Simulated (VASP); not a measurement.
## InAsH2: single point with PBE+D3(BJ)

System: InAsH2, a slab with vacuum.

```
CELL_PARAMETERS angstrom
4.33535 0.00000 0.00000
-2.16768 3.75453 0.00000
0.00000 0.00000 18.66953
ATOMIC_POSITIONS crystal
In 0.33333 0.66667 0.25012
As 0.66667 0.33333 0.21425
H 0.92503 0.00000 0.32564
H 0.07497 0.00000 0.32564
```

| Item | Value |
| --- | --- |
| Program | VASP 6.6.1 |
| Task | single point |
| Functional | PBE |
| Dispersion | D3(BJ) |
| Potentials or basis | VASP PAW PBE potentials, release 64 (In_d, As, H) |
| Cutoff | 400 eV |
| k mesh | 6 × 6 × 1 |
| Occupations | gaussian, width 0.05 eV |
| Spin | no spin polarisation |

* Largest force: 4.958 eV/Å
* Band gap on the k mesh: 0.89 eV
* Dispersion energy per atom: -0.096 eV

Forces in eV/Å, atoms in the order of the input:
```
In   0.000 -0.054 -0.391
As   0.000 -0.043 -0.192
H   -4.949  0.049  0.292
H    4.949  0.049  0.292
```

Levels at points of the mesh, in eV from the valence-band top:
```
           k point  band 8  band 9  band 10  band 11  band 12  band 13
(0.00, 0.00, 0.00)   -1.27    0.00     0.00     0.89     3.54     4.40
(0.50, 0.00, 0.00)   -4.69   -1.31    -0.60     1.54     3.36     5.56
(0.00, 0.50, 0.00)   -4.63   -1.33    -0.51     1.60     3.42     5.80
```

Wall time 110 s on 1 thread of Intel(R) Xeon(R) Processor (Emerald Rapids), on a shared host, peak memory 0.34 GiB.

Caveat: spin-orbit coupling is left out, which moves the levels of the heavy elements.
